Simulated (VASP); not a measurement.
# Na (C2/c) in VASP: single point with RPBE

Aim: the single point of Na with RPBE.

Everything below comes from runs of VASP 6.6.1. Logs are shortened: lines on timing, memory, paths and dates and some standing lists are left out, and cuts for length are marked.

## Step 1: The cell of the first run

Symmetry: C2/c, No. 15, monoclinic system. Conventional cell: a = 3.560 Å, b = 12.204 Å, c = 3.655 Å, α = 90.00°, β = 118.65°, γ = 90.00°. Na (site symmetry 2) has 14 Na at 3.56 to 4.37 Å within 4.7 Å.

## Step 2: Single point, RPBE (34.85 Å³/atom)

Contents of INCAR:

```
SYSTEM = Na
PREC = Accurate
ENCUT = 520
EDIFF = 1E-6
ISMEAR = -1
SIGMA = 0.1
LREAL = .FALSE.
LASPH = .TRUE.
NELM = 80
ALGO = Normal
ISIF = 2
LWAVE = .FALSE.
LCHARG = .TRUE.
GGA = RP
LELF = .TRUE.
LVHAR = .TRUE.
NBANDS = 14
```

Contents of KPOINTS:

```
Automatic mesh
0
G
  11 11 11
  0 0 0
```

Contents of POSCAR:

```
Na
1.0
   -4.3102143108      4.3191574930      1.7802283101
    4.3191574930     -4.3102143108      1.7802283101
    2.2638849606      2.2638849606     -1.7638488556
Na
2
Direct
    0.0002289164      0.9997710836      0.0000000000
    0.7497710836      0.2502289164      0.5000000000
```

Potentials or basis: VASP PAW PBE potentials, release 64 (Na_pv).

Run with:

```console
$ cat potpaw_PBE.64/Na_pv/POTCAR > POTCAR
$ mpirun -np 1 vasp_std > vasp.out
```

OUTCAR:

```text
SYSTEM = Na
   PREC = Accurate
   ENCUT = 520
   EDIFF = 1E-6
   ISMEAR = -1
   LREAL = .FALSE.
   LASPH = .TRUE.
   NELM = 80
   ISIF = 2
   GGA = RP

 ion  position               nearest neighbor table
   1  0.000  1.000  0.000-
   2  0.750  0.250  0.500-

  LATTYP: Found a base centered monoclinic cell.
 ALAT       =     3.5604790837
 B/A-ratio  =     3.4275653228
 C/A-ratio  =     1.0266428354
 COS(beta)  =    -0.4794259215

  Lattice vectors:

 A1 = (  -4.3102143108,   4.3191574930,   1.7802283101)
 A2 = (   4.3191574930,  -4.3102143108,   1.7802283101)
 A3 = (   2.2638849606,   2.2638849606,  -1.7638488556)

Analysis of symmetry for initial positions (statically):
=====================================================================
 Subroutine PRICEL returns:
 Original cell was already a primitive cell.

 Routine SETGRP: Setting up the symmetry group for a
 base centered monoclinic supercell.

 Subroutine GETGRP returns: Found  4 space group operations
 (whereof  2 operations were pure point group operations)
 out of a pool of  4 trial point group operations.

The static configuration has the point symmetry C_2 .
 The point group associated with its full space group is C_2h.

Analysis of symmetry for dynamics (positions and initial velocities):
=====================================================================
 Subroutine PRICEL returns:
 Original cell was already a primitive cell.

 Routine SETGRP: Setting up the symmetry group for a
 base centered monoclinic supercell.

 Subroutine GETGRP returns: Found  4 space group operations
 (whereof  2 operations were pure point group operations)
 out of a pool of  4 trial point group operations.

The dynamic configuration has the point symmetry C_2 .
 The point group associated with its full space group is C_2h.

 Subroutine INISYM returns: Found  4 space group operations
 (whereof  2 operations are pure point group operations),
 and found     1 'primitive' translations

----------------------------------------------------------------------------------------

                                     Primitive cell

  volume of cell :      69.6929

  direct lattice vectors                    reciprocal lattice vectors
    -4.310214311  4.319157493  1.780228310     0.051258252  0.167141543  0.280314274
     4.319157493 -4.310214311  1.780228310     0.167141543  0.051258252  0.280314274
     2.263884961  2.263884961 -1.763848856     0.220427899  0.220427899 -0.001107345

  length of vectors
     6.356278919  6.356278919  3.655340342     0.330363127  0.330363127  0.311734091

  position of ions in fractional coordinates (direct lattice)
     0.000228916  0.999771084  1.000000000
     0.749771084  0.250228916  0.500000000

  ion indices of the primitive-cell ions
   primitive index   ion index
                 1           1
                 2           2

----------------------------------------------------------------------------------------

 KPOINTS: Automatic mesh

Automatic generation of k-mesh.
 Grid dimensions read from file:
 generate k-points for:   11   11   11

 Generating k-lattice:

  Cartesian coordinates                     Fractional coordinates (reciprocal lattice)
     0.004659841  0.015194686  0.025483116     0.090909091  0.000000000  0.000000000
     0.015194686  0.004659841  0.025483116     0.000000000  0.090909091  0.000000000
     0.020038900  0.020038900 -0.000100668     0.000000000  0.000000000  0.090909091

  Length of vectors
     0.030033012  0.030033012  0.028339463

  Shift w.r.t. Gamma in fractional coordinates (k-lattice)
     0.000000000  0.000000000  0.000000000

 Subroutine IBZKPT returns following result:
 ===========================================

 Found    366 irreducible k-points:

 Following reciprocal coordinates:
            Coordinates               Weight
  0.000000  0.000000  0.000000      1.000000
  0.090909  0.000000  0.000000      4.000000
  0.181818 -0.000000  0.000000      4.000000
  0.272727  0.000000  0.000000      4.000000
  0.363636  0.000000  0.000000      4.000000
  0.454545  0.000000  0.000000      4.000000
[... 16 lines left out ...]
 -0.272727  0.181818 -0.000000      4.000000
 -0.181818  0.181818  0.000000      2.000000
 [... further k-points ...]
   k-points           NKPTS =    366   k-points in BZ     NKDIM =    366   number of bands    NBANDS=     14
   number of dos      NEDOS =    301   number of ions     NIONS =      2
   total plane-waves  NPLWV =  64512
   dimension x,y,z NGX =    48 NGY =   48 NGZ =   28
   dimension x,y,z NGXF=    96 NGYF=   96 NGZF=   56
   ions per type =               2
   NGX,Y,Z   is equivalent  to a cutoff of  12.55, 12.55, 12.73 a.u.
   NGXF,Y,Z  is equivalent  to a cutoff of  25.11, 25.11, 25.47 a.u.
 SYSTEM =  Na
   PREC   = accura    normal or accurate (medium, high low for compatibility)
   ISTART =      0    job   : 0-new  1-cont  2-samecut
   ICHARG =      2    charge: 1-file 2-atom 10-const
   ISPIN  =      1    spin polarized calculation?
   LNONCOLLINEAR =      F non collinear calculations
   LSORBIT =      F    spin-orbit coupling
   LASPH  =      T    aspherical Exc in radial PAW
   ENCUT  =  520.0 eV  38.22 Ry    6.18 a.u.  11.82 11.82  6.80*2*pi/ulx,y,z
   NELM   =     80;   NELMIN=  2; NELMDL= -5     # of ELM steps
   EDIFF  = 0.1E-05   stopping-criterion for ELM
   LREAL  =      F    real-space projection
[... 7 lines left out ...]
   TEBEG  =    0.0;   TEEND  =   0.0 temperature during run
   PSTRESS=    0.0 pullay stress
   NELECT =      14.0000    total number of electrons
   NUPDOWN=      -1.0000    fix difference up-down
   EMIN   =  10.00;   EMAX   =-10.00  energy-range for DOS
   EFERMI =   0.00;   METHOD = LEGACY
   ISMEAR =    -1;   SIGMA  =   0.10  broadening in eV -4-tet -1-fermi 0-gaus
   EFERMI_NEDOS =   21; number of points for ismear=-14 and -15
   IALGO  =     38    algorithm
   IMIX   =      4    mixing-type and parameters
     AMIX     =   0.40;   BMIX     =  1.00
     AMIX_MAG =   1.60;   BMIX_MAG =  1.00
  volume/ion in A,a.u.               =      34.85       235.16
  Fermi-wavevector in a.u.,A,eV,Ry     =   0.958785  1.811842 12.507419  0.919269
  Thomas-Fermi vector in A             =   2.087924
   LORBIT       =      0    0 simple, 1 ext, 2 COOP (PROOUT), +10 PAW based schemes
   GGA     = RP    functional components
   LHFCALC =     F    Hartree Fock is set to
   AEXX    =    0.0000 exact exchange contribution
   IVDW    =     0    specifies the selected vdW correction
   LEPSILON=     F    determine dielectric tensor
   LRPA    =     F    only Hartree local field effects (RPA)
 non-spin polarized calculation
  energy-cutoff  :      520.00
  volume of cell :       69.69
 maximum number of plane-waves:      1900
   NGX = 23   NGY = 23   NGZ = 13

 number of electron      14.0000002 magnetization

 Free energy of the ion-electron system (eV)
  ---------------------------------------------------
  ext. energy  EPLUGINS =         0.00000000
  ---------------------------------------------------
  free energy    TOTEN  =        -2.35782044 eV

  energy without entropy =       -2.32696979  energy(sigma->0) =       -2.34239512

 E-fermi :   0.6505     XC(G=0):  -6.5422

 val. band max:        0.6391082729   @ k =   0.3636   0.1818   0.3636
 cond. band min:       0.6510990323   @ k =   0.1818   0.0000   0.3636
 fundamental gap:      0.0119907593
 Fermi energy:         0.6505014344

 k-point     1 :       0.0000    0.0000    0.0000
  band No.  band energies     occupation
      1     -24.2774      2.00000
      2     -24.2406      2.00000
      3     -24.2328      2.00000
      4     -24.2323      2.00000
      5     -24.2320      2.00000
      6     -24.2316      2.00000
      7      -2.7721      2.00000
      8       1.0350      0.04188
      9       1.5261      0.00031
     10      10.8437      0.00000
     11      11.5090      0.00000
     12      11.5695      0.00000
     13      12.2209      0.00000
     14      12.2591      0.00000

 k-point     2 :       0.0909    0.0000    0.0000
  band No.  band energies     occupation
      1     -24.2763      2.00000
      2     -24.2418      2.00000
      3     -24.2354      2.00000
      4     -24.2349      2.00000
      5     -24.2333      2.00000
      6     -24.2317      2.00000
      7      -2.6317      2.00000
      8       0.9744      0.07545
      9       1.8463      0.00001
     10       9.8303      0.00000
     11      10.2209      0.00000
     12      10.6922      0.00000
     13      11.3192      0.00000
     14      12.0363      0.00000

 k-point     3 :       0.1818   -0.0000    0.0000
  band No.  band energies     occupation
      1     -24.2732      2.00000
      2     -24.2467      2.00000
      3     -24.2433      2.00000
      4     -24.2402      2.00000
      5     -24.2353      2.00000
      6     -24.2323      2.00000
      7      -2.2128      2.00000
      8       1.0415      0.03928
      9       2.5517      0.00000
     10       7.7908      0.00000
     11       8.3915      0.00000
     12       9.6040      0.00000
     13      10.5597      0.00000
     14      11.2759      0.00000
[... 324 lines left out ...]
 k-point    23 :      -0.2727    0.1818   -0.0000
  band No.  band energies     occupation
      1     -24.2711      2.00000
      2     -24.2418      2.00000
      3     -24.2380      2.00000
      4     -24.2357      2.00000
      5     -24.2341      2.00000
      6     -24.2326      2.00000
      7      -2.4250      2.00000
      8      -0.2098      1.99963
      9       3.3773      0.00000
     10       9.1756      0.00000
     11       9.8146      0.00000
     12      10.5082      0.00000
     13      10.9047      0.00000
     14      11.7196      0.00000

 k-point    24 :      -0.1818    0.1818    0.0000
  band No.  band energies     occupation
      1     -24.2738      2.00000
      2     -24.2403      2.00000
      3     -24.2353      2.00000
      4     -24.2345      2.00000
      5     -24.2317      2.00000
      6     -24.2312      2.00000
      7      -2.6338      2.00000
      8      -0.0494      1.99818
      9       2.8427      0.00000
     10       9.8203      0.00000
     11      10.9197      0.00000
     12      11.6700      0.00000
     13      12.0239      0.00000
     14      12.2575      0.00000

 [... further k-points ...]

------------------------ aborting loop because EDIFF is reached ----------------------------------------

  FORCE on cell =-STRESS in cart. coord.  units (eV):
  Direction    XX          YY          ZZ          XY          YZ          ZX
  --------------------------------------------------------------------------------------
  -------------------------------------------------------------------------------------
  Total        0.5228378      0.5228378      0.4389796      0.0330376     -0.0086283     -0.0086283
  in kB       12.0195774     12.0195774     10.0917521      0.7595055     -0.1983572     -0.1983571
  external PRESSURE =      11.3769690 kB  Pullay stress =       0.0000000 kB

 VOLUME and BASIS-vectors are now :
 -----------------------------------------------------------------------------
  energy-cutoff  :      520.00
  volume of cell :       69.69
      direct lattice vectors                 reciprocal lattice vectors
    -4.310214311  4.319157493  1.780228310     0.051258252  0.167141543  0.280314274
     4.319157493 -4.310214311  1.780228310     0.167141543  0.051258252  0.280314274
     2.263884961  2.263884961 -1.763848856     0.220427899  0.220427899 -0.001107345

 POSITION                                       TOTAL-FORCE (eV/Angst)
 -----------------------------------------------------------------------------------
      4.31718     -4.30824      1.78023         0.001166     -0.001166     -0.000000
     -1.01895      3.29178      0.89830        -0.001166      0.001166      0.000000
 -----------------------------------------------------------------------------------
    total drift:                               -0.000000     -0.000000      0.000000

  FREE ENERGIE OF THE ION-ELECTRON SYSTEM (eV)
  ---------------------------------------------------
  free  energy   TOTEN  =        -2.3578204387 eV

  energy  without entropy=       -2.3269697940  energy(sigma->0) =       -2.34239512
```

Run time: 2.6 min. Hardware: 1 thread of AMD EPYC 9R45 (Zen 5), shared host; peak memory 0.38 GiB.

What came out:

* Free energy: -2.3578 eV
* Pressure: 1.1 GPa
* Band gap on the k mesh: zero (bands 7 and 8 overlap by 3.99 eV)

Stress tensor (GPa, compression positive):
```
 1.20  0.08 -0.02
 0.08  1.20 -0.02
-0.02 -0.02  1.01
```

Levels at points of the mesh, in eV from the Fermi level:
```csv
k point,band 4,band 5,band 6,band 7,band 8,band 9,band 10,band 11
"(0.00, 0.00, 0.00)",-24.88,-24.88,-24.88,-3.42,0.38,0.88,10.19,10.86
```

Caveat: the PAW data sets were made with another functional, which shifts forces and pressure a little.
